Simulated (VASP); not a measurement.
# Nb2SnSe in VASP: a series of runs

The runs below take Nb2SnSe through single point, relaxation of cell and atoms, with PBE.

Everything below comes from runs of VASP 6.6.1. Logs are shortened: lines on timing, memory, paths and dates and some standing lists are left out, and cuts for length are marked.

## (1) The cell of the first run

The typed cell holds 4 atoms: a = 3.235 Å, b = 3.235 Å, c = 7.088 Å, α = 89.99°, β = 89.99°, γ = 90.01°.

The cell was generated, and may not be a known phase.

## (2) Single point, PBE

INCAR

```
SYSTEM = Nb2SnSe
ALGO = Normal
EDIFF = 1E-6
ENCUT = 500
GGA = PE
GGA_COMPAT = .False.
ISIF = 2
ISMEAR = 0
LASPH = .True.
LCHARG = .False.
LREAL = .False.
LWAVE = .False.
NBANDS = 31
NELM = 120
PREC = Accurate
SIGMA = 0.15
```

KPOINTS

```
k-points
0
Gamma
  4 4 3
  0 0 0
```

POSCAR

```
Nb2SnSe
1.0
    2.2836653492     -2.2880602997      0.1345290994
    2.2836653492      2.2880602997      0.1345290994
   -0.4157700148      0.0000000000      7.0762808186
Nb Sn Se
2 1 1
Direct
    0.5004221040      0.5004221040      0.2233205612
    0.4995778960      0.4995778960      0.7766794388
    0.0000000000      0.0000000000      0.5000000000
    0.0000000000      0.0000000000      0.0000000000
```

Potentials or basis: VASP PAW PBE potentials, release 64 (Nb_sv, Sn_d, Se).

Command:

```console
$ cat potpaw_PBE.64/Nb_sv/POTCAR potpaw_PBE.64/Sn_d/POTCAR potpaw_PBE.64/Se/POTCAR > POTCAR
$ mpirun -np 1 vasp_std > vasp.out
```

OUTCAR:

```text
SYSTEM = Nb2SnSe
   EDIFF = 1E-6
   ENCUT = 500
   GGA = PE
   ISIF = 2
   ISMEAR = 0
   LASPH = .True.
   LREAL = .False.
   NELM = 120
   PREC = Accurate

 ion  position               nearest neighbor table
   1  0.500  0.500  0.223-   4 2.78   4 2.78   4 2.78   4 2.78   3 3.01   3 3.01   3 3.01   3 3.01

   2  0.500  0.500  0.777-   4 2.78   4 2.78   4 2.78   4 2.78   3 3.01   3 3.01   3 3.01   3 3.01

   3  0.000  0.000  0.500-   1 3.01   2 3.01   1 3.01   1 3.01   2 3.01   2 3.01   1 3.01   2 3.01

   4  0.000  0.000  0.000-   1 2.78   2 2.78   1 2.78   1 2.78   2 2.78   2 2.78   1 2.78   2 2.78

  LATTYP: Found a base centered monoclinic cell.
 ALAT       =     4.5752488482
 B/A-ratio  =     1.0001905363
 C/A-ratio  =     1.5493112847
 COS(beta)  =    -0.0001533141

  Lattice vectors:

 A1 = (  -2.2836653492,   2.2880602997,  -0.1345290994)
 A2 = (  -2.2836653492,  -2.2880602997,  -0.1345290994)
 A3 = (  -0.4157700148,   0.0000000000,   7.0762808186)

Analysis of symmetry for initial positions (statically):
=====================================================================
 Subroutine PRICEL returns:
 Original cell was already a primitive cell.

 Routine SETGRP: Setting up the symmetry group for a
 base centered monoclinic supercell.

 Subroutine GETGRP returns: Found  4 space group operations
 (whereof  4 operations were pure point group operations)
 out of a pool of  4 trial point group operations.

The static configuration has the point symmetry C_2h.

Analysis of symmetry for dynamics (positions and initial velocities):
=====================================================================
 Subroutine PRICEL returns:
 Original cell was already a primitive cell.

 Routine SETGRP: Setting up the symmetry group for a
 base centered monoclinic supercell.

 Subroutine GETGRP returns: Found  4 space group operations
 (whereof  4 operations were pure point group operations)
 out of a pool of  4 trial point group operations.

The dynamic configuration has the point symmetry C_2h.

 Subroutine INISYM returns: Found  4 space group operations
 (whereof  4 operations are pure point group operations),
 and found     1 'primitive' translations

----------------------------------------------------------------------------------------

                                     Primitive cell

  volume of cell :      74.2054

  direct lattice vectors                    reciprocal lattice vectors
     2.283665349 -2.288060300  0.134529099     0.218191054 -0.218525709  0.012819912
     2.283665349  2.288060300  0.134529099     0.218191054  0.218525709  0.012819912
    -0.415770015  0.000000000  7.076280819    -0.008296179  0.000000000  0.140829727

  length of vectors
     3.235497711  3.235497711  7.088484671     0.309071467  0.309071467  0.141073877

  position of ions in fractional coordinates (direct lattice)
     0.500422104  0.500422104  0.223320561
     0.499577896  0.499577896  0.776679439
     0.000000000  0.000000000  0.500000000
     0.000000000  0.000000000  0.000000000

  ion indices of the primitive-cell ions
   primitive index   ion index
                 1           1
                 2           2
                 3           3
                 4           4

----------------------------------------------------------------------------------------

 KPOINTS: k-points

Automatic generation of k-mesh.
 Grid dimensions read from file:
 generate k-points for:    4    4    3

 Generating k-lattice:

  Cartesian coordinates                     Fractional coordinates (reciprocal lattice)
     0.054547763 -0.054631427  0.003204978     0.250000000 -0.000000000  0.000000000
     0.054547763  0.054631427  0.003204978    -0.000000000  0.250000000  0.000000000
    -0.002765393  0.000000000  0.046943242     0.000000000  0.000000000  0.333333333

  Length of vectors
     0.077267867  0.077267867  0.047024626

  Shift w.r.t. Gamma in fractional coordinates (k-lattice)
     0.000000000  0.000000000  0.000000000

 Subroutine IBZKPT returns following result:
 ===========================================

 Found     17 irreducible k-points:

 Following reciprocal coordinates:
            Coordinates               Weight
  0.000000  0.000000  0.000000      1.000000
  0.250000 -0.000000 -0.000000      4.000000
  0.500000 -0.000000 -0.000000      2.000000
  0.250000  0.250000 -0.000000      2.000000
  0.500000  0.250000  0.000000      4.000000
 -0.250000  0.250000  0.000000      2.000000
[... 9 lines left out ...]
 -0.250000  0.500000  0.333333      4.000000
 -0.250000 -0.250000  0.333333      2.000000
   k-points           NKPTS =     17   k-points in BZ     NKDIM =     17   number of bands    NBANDS=     31
   number of dos      NEDOS =    301   number of ions     NIONS =      4
   total plane-waves  NPLWV =  31104
   dimension x,y,z NGX =    24 NGY =   24 NGZ =   54
   dimension x,y,z NGXF=    48 NGYF=   48 NGZF=  108
   ions per type =               2   1   1
   NGX,Y,Z   is equivalent  to a cutoff of  12.33, 12.33, 12.66 a.u.
   NGXF,Y,Z  is equivalent  to a cutoff of  24.66, 24.66, 25.33 a.u.
 SYSTEM =  Nb2SnSe
   PREC   = accura    normal or accurate (medium, high low for compatibility)
   ISTART =      0    job   : 0-new  1-cont  2-samecut
   ICHARG =      2    charge: 1-file 2-atom 10-const
   ISPIN  =      1    spin polarized calculation?
   LNONCOLLINEAR =      F non collinear calculations
   LSORBIT =      F    spin-orbit coupling
   LASPH  =      T    aspherical Exc in radial PAW
   ENCUT  =  500.0 eV  36.75 Ry    6.06 a.u.   5.90  5.90 12.92*2*pi/ulx,y,z
   NELM   =    120;   NELMIN=  2; NELMDL= -5     # of ELM steps
   EDIFF  = 0.1E-05   stopping-criterion for ELM
   LREAL  =      F    real-space projection
   EDIFFG = 0.1E-04   stopping-criterion for IOM
   NSW    =      0    number of steps for IOM
   IBRION =     -1    ionic relax: 0-MD 1-quasi-New 2-CG
   NFREE  =      0    steps in history (QN), initial steepest desc. (CG)
   ISIF   =      2    stress and relaxation
   ISYM   =      2    0-nonsym 1-usesym 2-fastsym
   POTIM  = 0.5000    time-step for ionic-motion
   TEBEG  =    0.0;   TEEND  =   0.0 temperature during run
   PSTRESS=    0.0 pullay stress
   NELECT =      46.0000    total number of electrons
   NUPDOWN=      -1.0000    fix difference up-down
   EMIN   =  10.00;   EMAX   =-10.00  energy-range for DOS
   EFERMI =   0.00;   METHOD = LEGACY
   ISMEAR =     0;   SIGMA  =   0.15  broadening in eV -4-tet -1-fermi 0-gaus
   EFERMI_NEDOS =   21; number of points for ismear=-14 and -15
   IALGO  =     38    algorithm
   IMIX   =      4    mixing-type and parameters
     AMIX     =   0.40;   BMIX     =  1.00
     AMIX_MAG =   1.60;   BMIX_MAG =  1.00
  volume/ion in A,a.u.               =      18.55       125.19
  Fermi-wavevector in a.u.,A,eV,Ry     =   1.395883  2.637836 26.510794  1.948488
  Thomas-Fermi vector in A             =   2.519291
   LORBIT       =      0    0 simple, 1 ext, 2 COOP (PROOUT), +10 PAW based schemes
   GGA     = PE    functional components
   LHFCALC =     F    Hartree Fock is set to
   AEXX    =    0.0000 exact exchange contribution
   IVDW    =     0    specifies the selected vdW correction
   LEPSILON=     F    determine dielectric tensor
   LRPA    =     F    only Hartree local field effects (RPA)
 non-spin polarized calculation
 Gauss-broadening in eV      SIGMA  =   0.15
  energy-cutoff  :      500.00
  volume of cell :       74.21
 maximum number of plane-waves:      1912
   NGX = 11   NGY = 11   NGZ = 25

 number of electron      46.0000007 magnetization

 Free energy of the ion-electron system (eV)
  ---------------------------------------------------
  ext. energy  EPLUGINS =         0.00000000
  ---------------------------------------------------
  free energy    TOTEN  =       -28.33523866 eV

  energy without entropy =      -28.28771885  energy(sigma->0) =      -28.31147876

 E-fermi :  11.0029     XC(G=0): -12.0001

 val. band max:       10.9951957592   @ k =   0.2500   0.2500  -0.0000
 cond. band min:      11.0081507199   @ k =   0.2500  -0.0000  -0.0000
 fundamental gap:      0.0129549608
 Fermi energy:        11.0029195049

 k-point     1 :       0.0000    0.0000    0.0000
  band No.  band energies     occupation
      1     -44.2390      2.00000
      2     -44.2208      2.00000
      3     -20.5551      2.00000
      4     -20.3125      2.00000
      5     -20.1290      2.00000
      6     -20.1289      2.00000
[... 23 lines left out ...]
     30      14.4901      0.00000
     31      17.1049      0.00000

 k-point     2 :       0.2500   -0.0000   -0.0000
  band No.  band energies     occupation
      1     -44.2264      2.00000
      2     -44.2085      2.00000
      3     -20.5273      2.00000
      4     -20.2987      2.00000
      5     -20.2970      2.00000
      6     -20.2642      2.00000
[... 23 lines left out ...]
     30      14.2949      0.00000
     31      16.5959      0.00000

 k-point     3 :       0.5000   -0.0000   -0.0000
  band No.  band energies     occupation
      1     -44.2138      2.00000
      2     -44.1962      2.00000
      3     -20.4985      2.00000
      4     -20.4642      2.00000
      5     -20.4181      2.00000
      6     -20.2813      2.00000
[... 23 lines left out ...]
     30      15.9024      0.00000
     31      16.4816      0.00000

 k-point     4 :       0.2500    0.2500   -0.0000
  band No.  band energies     occupation
      1     -44.2140      2.00000
      2     -44.1964      2.00000
      3     -20.5029      2.00000
      4     -20.2839      2.00000
      5     -20.2809      2.00000
      6     -20.2693      2.00000
[... 23 lines left out ...]
     30      15.0007      0.00000
     31      16.2597      0.00000

 k-point     5 :       0.5000    0.2500    0.0000
  band No.  band energies     occupation
      1     -44.2016      2.00000
      2     -44.1843      2.00000
      3     -20.4779      2.00000
      4     -20.4357      2.00000
      5     -20.3967      2.00000
      6     -20.2650      2.00000
[... 23 lines left out ...]
     30      15.1547      0.00000
     31      15.7862      0.00000
[... 304 lines left out ...]
     30      14.9336      0.00000
     31      15.4536      0.00000

 k-point    15 :       0.5000    0.5000    0.3333
  band No.  band energies     occupation
      1     -44.1887      2.00000
      2     -44.1730      2.00000
      3     -20.4402      2.00000
      4     -20.4071      2.00000
      5     -20.4071      2.00000
      6     -20.3751      2.00000
[... 23 lines left out ...]
     30      15.0674      0.00000
     31      15.8397      0.00000

 k-point    16 :      -0.2500    0.5000    0.3333
  band No.  band energies     occupation
      1     -44.2009      2.00000
      2     -44.1850      2.00000
      3     -20.4625      2.00000
      4     -20.4337      2.00000
      5     -20.3987      2.00000
      6     -20.2809      2.00000
[... 23 lines left out ...]
     30      16.2119      0.00000
     31      16.5985      0.00000

 k-point    17 :      -0.2500   -0.2500    0.3333
  band No.  band energies     occupation
      1     -44.2133      2.00000
      2     -44.1971      2.00000
      3     -20.4871      2.00000
      4     -20.2978      2.00000
      5     -20.2808      2.00000
      6     -20.2692      2.00000
[... 23 lines left out ...]
     30      14.9331      0.00000
     31      15.4527      0.00000

------------------------ aborting loop because EDIFF is reached ----------------------------------------

  FORCE on cell =-STRESS in cart. coord.  units (eV):
  Direction    XX          YY          ZZ          XY          YZ          ZX
  --------------------------------------------------------------------------------------
  -------------------------------------------------------------------------------------
  Total       -0.0457721     -0.0568428     -0.0099870      0.0000000      0.0000000     -0.0219546
  in kB       -0.9882711     -1.2272983     -0.2156307      0.0000000      0.0000000     -0.4740247
  external PRESSURE =      -0.8104000 kB  Pullay stress =       0.0000000 kB

 VOLUME and BASIS-vectors are now :
 -----------------------------------------------------------------------------
  energy-cutoff  :      500.00
  volume of cell :       74.21
      direct lattice vectors                 reciprocal lattice vectors
     2.283665349 -2.288060300  0.134529099     0.218191054 -0.218525709  0.012819912
     2.283665349  2.288060300  0.134529099     0.218191054  0.218525709  0.012819912
    -0.415770015  0.000000000  7.076280819    -0.008296179  0.000000000  0.140829727

 POSITION                                       TOTAL-FORCE (eV/Angst)
 -----------------------------------------------------------------------------------
      2.19274      0.00000      1.71492        -0.009859     -0.000000      0.018324
      1.95882      0.00000      5.63042         0.009859     -0.000000     -0.018324
     -0.20789      0.00000      3.53814        -0.000000      0.000000      0.000000
      0.00000      0.00000      0.00000        -0.000000     -0.000000      0.000000
 -----------------------------------------------------------------------------------
    total drift:                               -0.000000     -0.000000      0.000000

  FREE ENERGIE OF THE ION-ELECTRON SYSTEM (eV)
  ---------------------------------------------------
  free  energy   TOTEN  =       -28.3352386637 eV

  energy  without entropy=      -28.2877188492  energy(sigma->0) =      -28.31147876
```

Wall time 47 s (1 thread of Intel Xeon 8481C, shared host); peak memory 0.19 GiB.

Results:

```
Free energy            : -28.3352 eV
Pressure               : -0.1 GPa
Largest force          : 0.021 eV/Å
Band gap on the k mesh : zero (bands 23 and 24 overlap by 1.48 eV)
```

Forces on the atoms (eV/Å):
```
Nb  -0.010  0.000  0.018
Nb   0.010  0.000 -0.018
Sn   0.000  0.000  0.000
Se   0.000  0.000  0.000
```

Caveat: the k points lie up to 0.49 Å⁻¹ apart, too coarse for converged energies and pressures of a metal; spin-orbit coupling is left out, which moves the levels of the heavy elements.

## (3) Relaxation of cell and atoms, PBE

This run uses another cell than the first one, of 25.42 Å³/atom.

INCAR

```
SYSTEM = Nb2SnSe
  ALGO = Normal
  EDIFF = 1E-7
  EDIFFG = -0.08
  ENCUT = 500
  GGA = PE
  GGA_COMPAT = .FALSE.
  IBRION = 2
  ISIF = 3
  ISMEAR = 0
  LASPH = .TRUE.
  LCHARG = .FALSE.
  LREAL = .FALSE.
  LWAVE = .FALSE.
  NELM = 120
  NELMIN = 4
  NSW = 36
  PREC = Accurate
  SIGMA = 0.15
```

KPOINTS

```
k-points
0
G
  3 3 3
  0 0 0
```

POSCAR

```
Nb2SnSe
1.0
    4.7832621900      0.0000000000      0.0000000000
    0.0000000000      4.7832621900      0.0000000000
    0.0000000000      0.0000000000      4.4446616400
Nb Sn Se
2 1 1
Direct
    0.0000000000      0.5000000000      0.0000000000
    0.5000000000      0.0000000000      0.0000000000
    0.0000000000      0.0000000000      0.0000000000
    0.0000000000      0.0000000000      0.5000000000
```

Potentials or basis: VASP PAW PBE potentials, release 64 (Nb_sv, Sn_d, Se).

Command:

```console
$ cat potpaw_PBE.64/Nb_sv/POTCAR potpaw_PBE.64/Sn_d/POTCAR potpaw_PBE.64/Se/POTCAR > POTCAR
$ mpirun -np 1 vasp_std > vasp.out
```

Wall time 5.7 min (1 thread of Intel Xeon (Emerald Rapids), shared host); peak memory 0.21 GiB.

The run converged. Its results:

* Free energy: -18.9821 eV
* Relaxed volume: 37.36 Å³/atom
* Relaxed cell: a = 5.227 Å, b = 5.227 Å, c = 5.469 Å, α = 90.00°, β = 90.00°, γ = 90.00°
* Space group after relaxing (to 0.1 Å): P4/mmm (No. 123)
* Energy gained by relaxing: 1116.9 meV/atom
* Ionic steps: 8
* Pressure after relaxing: -0.1 GPa
* Band gap on the k mesh: zero (bands 23 and 24 overlap by 0.16 eV)

Step by step:
```csv
step,energy change (eV),largest force (eV/Å),pressure (GPa),volume (Å³)
1,0.0000,0.0000,38.34,101.69
2,-2.2484,0.0000,-7.44,218.40
3,-4.4162,0.0000,-1.06,151.59
4,-4.4189,0.0000,-0.76,150.46
5,-4.4194,0.0000,-0.45,149.36
6,-4.4624,0.0000,0.70,147.19
7,-4.4650,0.0000,0.45,147.61
8,-4.4675,0.0000,-0.07,149.43
```

Final structure:
```
Nb Sn Se
1.0
     5.22720    0.00000    0.00000
     0.00000    5.22720    0.00000
     0.00000    0.00000    5.46888
Nb Sn Se
2 1 1
Direct
  0.00000 0.50000 0.00000
  0.50000 0.00000 0.00000
  0.00000 0.00000 0.00000
  0.00000 0.00000 0.50000
```

Levels at points of the mesh, in eV from the Fermi level:
| k point | band 19 | band 20 | band 21 | band 22 | band 23 | band 24 | band 25 | band 26 | band 27 |
| --- | --- | --- | --- | --- | --- | --- | --- | --- | --- |
| (0.00, 0.00, 0.00) | -1.62 | -1.23 | -0.53 | -0.53 | -0.24 | 0.15 | 0.66 | 0.66 | 0.91 |

Caveat: the k points lie up to 0.40 Å⁻¹ apart in the final cell; the volume moved by over 15 % at a fixed basis, so the end points are rough; spin-orbit coupling is left out, which moves the levels of the heavy elements.

The gap in the log of VASP goes by the Fermi energy; the results here count the filled bands.